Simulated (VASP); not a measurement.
# LiPr3N2 in VASP: notebook

Runs on LiPr3N2. Level: PBE. Tasks: relaxation of cell and atoms.

Program: VASP 6.6.1. These are calculated values, not measurements. Logs are shortened: lines on timing, memory, paths and dates and some standing lists are left out, and cuts for length are marked.

### Step 1. The cell of the first run

The structure is hexagonal, space group P6/mmm (No. 191). The conventional cell has a = 5.911 Å, b = 5.911 Å, c = 3.816 Å, α = 90.00°, β = 90.00°, γ = 120.00°. Li (site symmetry 6/mmm) has 6 N at 3.41 Å and 12 Pr at 3.52 Å and 2 Li at 3.82 Å within 4.5 Å. Pr (site symmetry mmm) has 4 N at 2.56 Å and 4 Pr at 2.96 Å and 4 Li at 3.52 Å within 3.6 Å. Within 3.5 Å of N (site symmetry -6m2) lie 6 Pr at 2.56 Å and 3 N at 3.41 Å and 3 Li at 3.41 Å.

The cell was generated, and may not be a known phase.

### Step 2. Relaxation of cell and atoms, PBE

Input file INCAR:

```
PREC = Accurate
ENCUT = 750
EDIFF = 1E-7
ISMEAR = 0
SIGMA = 0.2
LREAL = F
LASPH = T
NELM = 200
ALGO = Normal
ISIF = 3
LWAVE = F
LCHARG = F
GGA = PE
IBRION = 2
NSW = 36
EDIFFG = -0.08
GGA_COMPAT = F
NELMIN = 4
LMAXMIX = 6
```

Input file KPOINTS:

```
Automatic mesh
0
Gamma
  3 3 4
```

Input file POSCAR:

```
LiPr3N2
1.0
    5.9114849500      0.0000000000      0.0000000000
   -2.9557424800      5.1194961400      0.0000000000
    0.0000000000      0.0000000000      3.8156339300
Li Pr N
1 3 2
Direct
    0.0000000000      0.0000000000      0.0000000000
    0.5000000000      0.0000000000      0.5000000000
    0.5000000000      0.5000000000      0.5000000000
    0.0000000000      0.5000000000      0.5000000000
    0.3333333300      0.6666666700      0.0000000000
    0.6666666700      0.3333333300      0.0000000000
```

Potentials or basis: VASP PAW PBE potentials, release 64 (Li_sv, Pr_3, N), 4f in core.

Command:

```console
$ cat potpaw_PBE.64/Li_sv/POTCAR potpaw_PBE.64/Pr_3/POTCAR potpaw_PBE.64/N/POTCAR > POTCAR
$ mpirun -np 1 vasp_std > vasp.out
```

OUTCAR:

```text
PREC = Accurate
   ENCUT = 750
   EDIFF = 1E-7
   ISMEAR = 0
   LREAL = F
   LASPH = T
   NELM = 200
   ISIF = 3
   GGA = PE
   IBRION = 2
   NSW = 36
   EDIFFG = -0.08
   NELMIN = 4

 ion  position               nearest neighbor table
   1  0.000  0.000  0.000-
   2  0.500  0.000  0.500-   5 2.56   6 2.56   5 2.56   6 2.56   4 2.96   4 2.96   3 2.96   3 2.96

   3  0.500  0.500  0.500-   5 2.56   6 2.56   5 2.56   6 2.56   4 2.96   4 2.96   2 2.96   2 2.96

   4  0.000  0.500  0.500-   5 2.56   6 2.56   5 2.56   6 2.56   2 2.96   2 2.96   3 2.96   3 2.96

   5  0.333  0.667  0.000-   4 2.56   4 2.56   2 2.56   2 2.56   3 2.56   3 2.56
   6  0.667  0.333  0.000-   4 2.56   4 2.56   2 2.56   2 2.56   3 2.56   3 2.56

  LATTYP: Found a hexagonal cell.
 ALAT       =     5.9114849500
 C/A-ratio  =     0.6454611595

  Lattice vectors:

 A1 = (   5.9114849500,   0.0000000000,   0.0000000000)
 A2 = (  -2.9557424800,   5.1194961400,   0.0000000000)
 A3 = (   0.0000000000,   0.0000000000,   3.8156339300)

Analysis of symmetry for initial positions (statically):
=====================================================================
 Subroutine PRICEL returns:
 Original cell was already a primitive cell.

 Routine SETGRP: Setting up the symmetry group for a
 hexagonal supercell.

 Subroutine GETGRP returns: Found 24 space group operations
 (whereof 24 operations were pure point group operations)
 out of a pool of 24 trial point group operations.

The static configuration has the point symmetry D_6h.

Analysis of symmetry for dynamics (positions and initial velocities):
=====================================================================
 Subroutine PRICEL returns:
 Original cell was already a primitive cell.

 Routine SETGRP: Setting up the symmetry group for a
 hexagonal supercell.

 Subroutine GETGRP returns: Found 24 space group operations
 (whereof 24 operations were pure point group operations)
 out of a pool of 24 trial point group operations.

The dynamic configuration has the point symmetry D_6h.

 Subroutine INISYM returns: Found 24 space group operations
 (whereof 24 operations are pure point group operations),
 and found     1 'primitive' translations

----------------------------------------------------------------------------------------

                                     Primitive cell

  volume of cell :     115.4757

  direct lattice vectors                    reciprocal lattice vectors
     5.911484950  0.000000000  0.000000000     0.169162234  0.097665861  0.000000000
    -2.955742480  5.119496140  0.000000000     0.000000000  0.195331723  0.000000000
     0.000000000  0.000000000  3.815633930     0.000000000  0.000000000  0.262079649

  length of vectors
     5.911484950  5.911484952  3.815633930     0.195331723  0.195331723  0.262079649

  position of ions in fractional coordinates (direct lattice)
     0.000000000  0.000000000  0.000000000
     0.500000000  0.000000000  0.500000000
     0.500000000  0.500000000  0.500000000
     0.000000000  0.500000000  0.500000000
     0.333333330  0.666666670  0.000000000
     0.666666670  0.333333330  0.000000000

  ion indices of the primitive-cell ions
   primitive index   ion index
                 1           1
                 2           2
                 3           3
                 4           4
                 5           5
                 6           6

----------------------------------------------------------------------------------------

 KPOINTS: Automatic mesh

Automatic generation of k-mesh.
 Grid dimensions read from file:
 generate k-points for:    3    3    4

 Generating k-lattice:

  Cartesian coordinates                     Fractional coordinates (reciprocal lattice)
     0.056387411  0.032555287  0.000000000     0.333333333  0.000000000  0.000000000
     0.000000000  0.065110574  0.000000000     0.000000000  0.333333333  0.000000000
     0.000000000  0.000000000  0.065519912     0.000000000  0.000000000  0.250000000

  Length of vectors
     0.065110574  0.065110574  0.065519912

  Shift w.r.t. Gamma in fractional coordinates (k-lattice)
     0.000000000  0.000000000  0.000000000

 Subroutine IBZKPT returns following result:
 ===========================================

 Found      9 irreducible k-points:

 Following reciprocal coordinates:
            Coordinates               Weight
  0.000000  0.000000  0.000000      1.000000
  0.333333  0.000000  0.000000      6.000000
  0.333333  0.333333  0.000000      2.000000
  0.000000  0.000000  0.250000      2.000000
  0.333333  0.000000  0.250000     12.000000
  0.333333  0.333333  0.250000      4.000000
  0.000000  0.000000  0.500000      1.000000
  0.333333  0.000000  0.500000      6.000000
  0.333333  0.333333  0.500000      2.000000
   k-points           NKPTS =      9   k-points in BZ     NKDIM =      9   number of bands    NBANDS=     27
   number of dos      NEDOS =    301   number of ions     NIONS =      6
   total plane-waves  NPLWV = 104976
   dimension x,y,z NGX =    54 NGY =   54 NGZ =   36
   dimension x,y,z NGXF=   108 NGYF=  108 NGZF=   72
   ions per type =               1   3   2
   NGX,Y,Z   is equivalent  to a cutoff of  15.19, 15.19, 15.69 a.u.
   NGXF,Y,Z  is equivalent  to a cutoff of  30.37, 30.37, 31.37 a.u.
 SYSTEM =  unknown system
   PREC   = accura    normal or accurate (medium, high low for compatibility)
   ISTART =      0    job   : 0-new  1-cont  2-samecut
   ICHARG =      2    charge: 1-file 2-atom 10-const
   ISPIN  =      1    spin polarized calculation?
   LNONCOLLINEAR =      F non collinear calculations
   LSORBIT =      F    spin-orbit coupling
   LASPH  =      T    aspherical Exc in radial PAW
   ENCUT  =  750.0 eV  55.12 Ry    7.42 a.u.  13.20 13.20  8.52*2*pi/ulx,y,z
   NELM   =    200;   NELMIN=  4; NELMDL= -5     # of ELM steps
   EDIFF  = 0.1E-06   stopping-criterion for ELM
   LREAL  =      F    real-space projection
   EDIFFG = -.8E-01   stopping-criterion for IOM
   NSW    =     36    number of steps for IOM
   IBRION =      2    ionic relax: 0-MD 1-quasi-New 2-CG
   NFREE  =      1    steps in history (QN), initial steepest desc. (CG)
   ISIF   =      3    stress and relaxation
   ISYM   =      2    0-nonsym 1-usesym 2-fastsym
   POTIM  = 0.5000    time-step for ionic-motion
   TEBEG  =    0.0;   TEEND  =   0.0 temperature during run
   PSTRESS=    0.0 pullay stress
   NELECT =      46.0000    total number of electrons
   NUPDOWN=      -1.0000    fix difference up-down
   EMIN   =  10.00;   EMAX   =-10.00  energy-range for DOS
   EFERMI =   0.00;   METHOD = LEGACY
   ISMEAR =     0;   SIGMA  =   0.20  broadening in eV -4-tet -1-fermi 0-gaus
   EFERMI_NEDOS =   21; number of points for ismear=-14 and -15
   IALGO  =     38    algorithm
   IMIX   =      4    mixing-type and parameters
     AMIX     =   0.40;   BMIX     =  1.00
     AMIX_MAG =   1.60;   BMIX_MAG =  1.00
  volume/ion in A,a.u.               =      19.25       129.88
  Fermi-wavevector in a.u.,A,eV,Ry     =   1.204566  2.276300 19.741772  1.450979
  Thomas-Fermi vector in A             =   2.340287
   LORBIT       =      0    0 simple, 1 ext, 2 COOP (PROOUT), +10 PAW based schemes
   GGA     = PE    functional components
   LHFCALC =     F    Hartree Fock is set to
   AEXX    =    0.0000 exact exchange contribution
   IVDW    =     0    specifies the selected vdW correction
   LEPSILON=     F    determine dielectric tensor
   LRPA    =     F    only Hartree local field effects (RPA)
 conjugate gradient relaxation of ions
 non-spin polarized calculation
 Gauss-broadening in eV      SIGMA  =   0.20
  energy-cutoff  :      750.00
  volume of cell :      115.48
 maximum number of plane-waves:      5409
 NGX is ok and might be reduce to    54

--------------------------------------- Ionic step        1  -------------------------------------------

 number of electron      46.0000000 magnetization

 Free energy of the ion-electron system (eV)
  ---------------------------------------------------
  ext. energy  EPLUGINS =         0.00000000
  ---------------------------------------------------
  free energy    TOTEN  =       -33.66767941 eV

  energy without entropy =      -33.61104917  energy(sigma->0) =      -33.63936429

 E-fermi :   4.3774     XC(G=0): -10.2301

 val. band max:        4.2791768698   @ k =   0.3333   0.0000   0.5000
 cond. band min:       4.3905275017   @ k =   0.3333   0.3333   0.5000
 fundamental gap:      0.1113506319
 Fermi energy:         4.3774381881

 k-point     1 :       0.0000    0.0000    0.0000
  band No.  band energies     occupation
      1     -42.6463      2.00000
      2     -32.0709      2.00000
      3     -31.2919      2.00000
      4     -31.2919      2.00000
      5     -16.6267      2.00000
      6     -14.8688      2.00000
[... 19 lines left out ...]
     26       6.0262      0.00000
     27       6.0262      0.00000
[... 420 lines left out ...]
 POSITION                                       TOTAL-FORCE (eV/Angst)
 -----------------------------------------------------------------------------------
      0.00000     -0.00000      0.00000         0.000000      0.000000      0.000000
      3.42023     -0.00000      1.64732         0.000000     -0.000000      0.000000
      1.71011      2.96201      1.64732         0.000000     -0.000000      0.000000
     -1.71011      2.96201      1.64732         0.000000      0.000000      0.000000
     -0.00000      3.94934      0.00000         0.000000     -0.000000      0.000000
      3.42023      1.97467      3.29464        -0.000000      0.000000      0.000000
 -----------------------------------------------------------------------------------
    total drift:                                0.000000      0.000000      0.000000

  FREE ENERGIE OF THE ION-ELECTRON SYSTEM (eV)
  ---------------------------------------------------
  free  energy   TOTEN  =       -36.3208349593 eV

  energy  without entropy=      -36.2256877911  energy(sigma->0) =      -36.27326138

--------------------------------------- Ionic step        6  -------------------------------------------

 number of electron      45.9999997 magnetization

 Free energy of the ion-electron system (eV)
  ---------------------------------------------------
  ext. energy  EPLUGINS =         0.00000000
  ---------------------------------------------------
  free energy    TOTEN  =       -36.34519299 eV

  energy without entropy =      -36.24684169  energy(sigma->0) =      -36.29601734

 E-fermi :   3.6053     XC(G=0):  -9.5448

 val. band max:        3.6026394551   @ k =   0.3333   0.0000   0.2500
 cond. band min:       3.7356732339   @ k =   0.0000   0.0000   0.5000
 fundamental gap:      0.1330337788
 Fermi energy:         3.6052701515

 k-point     1 :       0.0000    0.0000    0.0000
  band No.  band energies     occupation
      1     -42.9532      2.00000
      2     -32.9053      2.00000
      3     -32.7210      2.00000
      4     -32.7210      2.00000
      5     -16.2460      2.00000
      6     -15.2855      2.00000
[... 19 lines left out ...]
     26       5.1754      0.00000
     27       5.1754      0.00000
[... 260 lines left out ...]
 POSITION                                       TOTAL-FORCE (eV/Angst)
 -----------------------------------------------------------------------------------
      0.00000     -0.00000      0.00000        -0.000000      0.000000      0.000000
      3.41935     -0.00000      1.67711        -0.000000     -0.000000      0.000000
      1.70968      2.96125      1.67711        -0.000000     -0.000000      0.000000
     -1.70968      2.96125      1.67711        -0.000000      0.000000      0.000000
     -0.00000      3.94833      0.00000         0.000000      0.000000     -0.000000
      3.41935      1.97416      0.00000        -0.000000     -0.000000      0.000000
 -----------------------------------------------------------------------------------
    total drift:                                0.000000      0.000000      0.000000

  FREE ENERGIE OF THE ION-ELECTRON SYSTEM (eV)
  ---------------------------------------------------
  free  energy   TOTEN  =       -36.3451929886 eV

  energy  without entropy=      -36.2468416943  energy(sigma->0) =      -36.29601734

 reached required accuracy - stopping structural energy minimisation
```

It took 5.3 min on 1 thread of Intel Xeon Platinum 8488C (Sapphire Rapids), shared host; peak memory 0.34 GiB.

Results:

| Quantity | Value |
| --- | --- |
| Free energy | -36.3452 eV |
| Relaxed volume | 22.64 Å³/atom |
| Relaxed cell | a = 6.839 Å, b = 6.839 Å, c = 3.354 Å, α = 90.00°, β = 90.00°, γ = 120.00° |
| Space group after relaxing (to 0.1 Å) | P6/mmm (No. 191) |
| Energy gained by relaxing | 446.3 meV/atom |
| Ionic steps | 6 |
| Pressure after relaxing | 0.0 GPa |
| Band gap on the k mesh | zero (bands 23 and 24 overlap by 1.41 eV) |

Step by step:
```csv
step,energy change (eV),largest force (eV/Å),pressure (GPa),volume (Å³)
1,0.0000,0.0000,11.09,115.48
2,-2.3586,0.0000,-2.02,137.81
3,-2.4622,0.0000,-4.79,145.38
4,-2.4641,0.0000,-4.08,143.38
5,-2.6532,0.0000,1.50,133.51
6,-2.6775,0.0000,-0.03,135.85
```

Final structure:
```
CELL_PARAMETERS angstrom
6.83871 0.00000 0.00000
-3.41935 5.92249 0.00000
0.00000 0.00000 3.35421
ATOMIC_POSITIONS crystal
Li 0.00000 0.00000 0.00000
Pr 0.50000 0.00000 0.50000
Pr 0.50000 0.50000 0.50000
Pr 0.00000 0.50000 0.50000
N 0.33333 0.66667 0.00000
N 0.66667 0.33333 0.00000
```

Levels at points of the mesh, in eV from the Fermi level:
```
           k point  band 19  band 20  band 21  band 22  band 23  band 24  band 25  band 26  band 27
(0.00, 0.00, 0.00)    -2.93    -1.66    -1.66    -1.12    -1.07    -0.38    -0.38     1.57     1.57
(0.00, 0.00, 0.50)    -1.48    -1.48    -1.34    -1.12     0.13     0.13     0.16     0.16     1.75
```

Caveat: the k points lie up to 0.47 Å⁻¹ apart in the final cell, too coarse for converged energies and pressures of a metal; the volume moved by over 15 % at a fixed basis, so the end points are rough; spin-orbit coupling is left out, which moves the levels of the heavy elements; the 4f electrons are frozen in the core, so they carry no moment and show no levels; the run has no spin polarisation. Spin polarisation is off, so any magnetic state and its effect on volume and gap are missing.

(Part 1 of 2 ends here.)

The gap in the log of VASP goes by the Fermi energy; the results here count the filled bands.